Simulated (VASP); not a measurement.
Wanted: the native input for a VASP 6.6.1 run.

```
Task                   : single point
Functional             : PBEsol
Potentials or basis    : VASP PAW PBE potentials, release 64 (Sn_d, Te)
Cutoff                 : 500 eV
k mesh                 : 12 × 12 × 12
Occupations            : gaussian, width 0.1 eV
Spin                   : no spin polarisation
Dipole correction      : no
Further INCAR settings : ALGO = Normal; EDIFF = 1e-06; NBANDS = 17
```

The structure of SnTe lies in POSCAR:

```
SnTe
1.0
    0.0000000000      3.1444100012      3.1444100012
    3.1444100012      0.0000000000      3.1444100012
    3.1444100012      3.1444100012      0.0000000000
Sn Te
1 1
Direct
    0.0000000000      0.0000000000      0.0000000000
    0.5000000000      0.5000000000      0.5000000000
```

The input as run:

INCAR

```
SYSTEM = SnTe
  PREC = Accurate
  ENCUT = 500
  EDIFF = 1E-6
  ISMEAR = 0
  SIGMA = 0.1
  LREAL = .FALSE.
  LASPH = .TRUE.
  NELM = 120
  ALGO = Normal
  ISIF = 2
  LWAVE = .FALSE.
  LCHARG = .FALSE.
  GGA = PS
  NBANDS = 17
  GGA_COMPAT = .FALSE.
```

KPOINTS

```
Automatic mesh
0
G
  12 12 12
  0 0 0
```

Potentials or basis: VASP PAW PBE potentials, release 64 (Sn_d, Te).

Run with:

```bash
$ cat potpaw_PBE.64/Sn_d/POTCAR potpaw_PBE.64/Te/POTCAR > POTCAR
$ mpirun -np 1 vasp_std > vasp.out
```

Results of the run:

```json
{
  "Pressure": "0.0 GPa",
  "Band gap on the k mesh": "0.16 eV"
}
```

Caveat: semilocal functionals underestimate gaps, and a narrow one can read as zero; the PAW data sets were made with another functional, which shifts forces and pressure a little; spin-orbit coupling is left out, which moves the levels of the heavy elements.

It took 55 s on 1 thread of Intel(R) Xeon(R) Processor (Emerald Rapids) (shared host), peak memory 0.22 GiB.
